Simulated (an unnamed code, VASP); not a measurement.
This is a calculation of Mg for the unnamed code.

Contents of input.yaml:

```yaml
crystal:
  lattice:
    - [3.1768261656, 0.0, 0.0]
    - [-1.5884130828, 2.7512121628, 0.0]
    - [0.0, 0.0, 10.31886201]
  atoms:
    - { symbol: Mg, position: [0.6666666667, 0.3333333333, 0.75] }
    - { symbol: Mg, position: [0.0, 0.0, 0.5] }
    - { symbol: Mg, position: [0.3333333333, 0.6666666667, 0.25] }
    - { symbol: Mg, position: [0.0, 0.0, 0.0] }
hamiltonian:
  xc: rpbe
  pseudopotentials: { kind: paw }
  dispersion: d3bj
kpoints:
  mp_grid: { grid: [10, 10, 3] }
scf:
  occupations: { method: fermi_dirac, width: 0.05 }
output:
  forces: true
  stress: true
relax:
  f_tol: 0.01
  max_steps: 40
  cell: { stress_tol: 0.05 }
```

Potentials or basis: unnamed-code PAW.

The run is started by

```bash
$ dft run input.yaml --threads 2 --pin off --max-ram 5632MiB --backend cpu --events-out ev --progress --plain --runs-dir out
```

Question: Set up the same calculation for VASP 6.6.1. Potentials there: VASP PAW PBE potentials, release 64 (Mg).

Answer: As run (the cutoff follows the program's own potentials):

Contents of INCAR:

```
  PREC = Accurate
  ENCUT = 600
  EDIFF = 1E-6
  ISMEAR = -1
  SIGMA = 0.05
  LREAL = F
  LASPH = T
  NELM = 60
  ALGO = Normal
  ISIF = 3
  LWAVE = F
  LCHARG = F
  GGA = RP
  IVDW = 12
  IBRION = 2
  NSW = 60
  EDIFFG = -0.01
```

KPOINTS

```
regular mesh
0
Gamma
  10 10 3
```

Contents of POSCAR:

```
Mg
1.0
    3.1768261656      0.0000000000      0.0000000000
   -1.5884130828      2.7512121628      0.0000000000
    0.0000000000      0.0000000000     10.3188620100
Mg
4
Direct
    0.6666666667      0.3333333333      0.7500000000
    0.0000000000      0.0000000000      0.5000000000
    0.3333333333      0.6666666667      0.2500000000
    0.0000000000      0.0000000000      0.0000000000
```

Potentials or basis: VASP PAW PBE potentials, release 64 (Mg).

Command:

```bash
$ cat potpaw_PBE.64/Mg/POTCAR > POTCAR
$ mpirun -np 1 vasp_std > vasp.out
```

Both were run:

|  | VASP | unnamed code | unnamed code less VASP |
| --- | --- | --- | --- |
| relaxed volume (Å³/atom) | 16.80 | 16.83 | +0.028 |
| relaxed cell length with the largest relative difference (Å) | 9.357 | 9.363 | +0.0052 |

VASP's potentials were made for PBE, not for RPBE. VASP's potentials hold 8 valence electrons a cell and the unnamed code's 40, so a difference there can come from the potentials and not from the codes.

Noted on VASP's run: the volume moved by over 15 %. Noted on the unnamed code's run: the volume moved by over 15 %; the plane-wave basis is chosen anew once the cell has moved, so the energies of steps on either side of that aren't comparable.

Time and hardware:

- unnamed code: 5.7 s of wall time on 2 threads of an Intel Xeon Platinum 8488C (Sapphire Rapids), started by `dft run input.yaml --threads 2 --pin off --max-ram 5632MiB --backend cpu --events-out ev --progress --plain --runs-dir out`.

Each run was timed once on a host shared with other jobs, which can slow it. The unnamed code's time covers its whole relaxation, of 6 steps. The unnamed code was a development build.
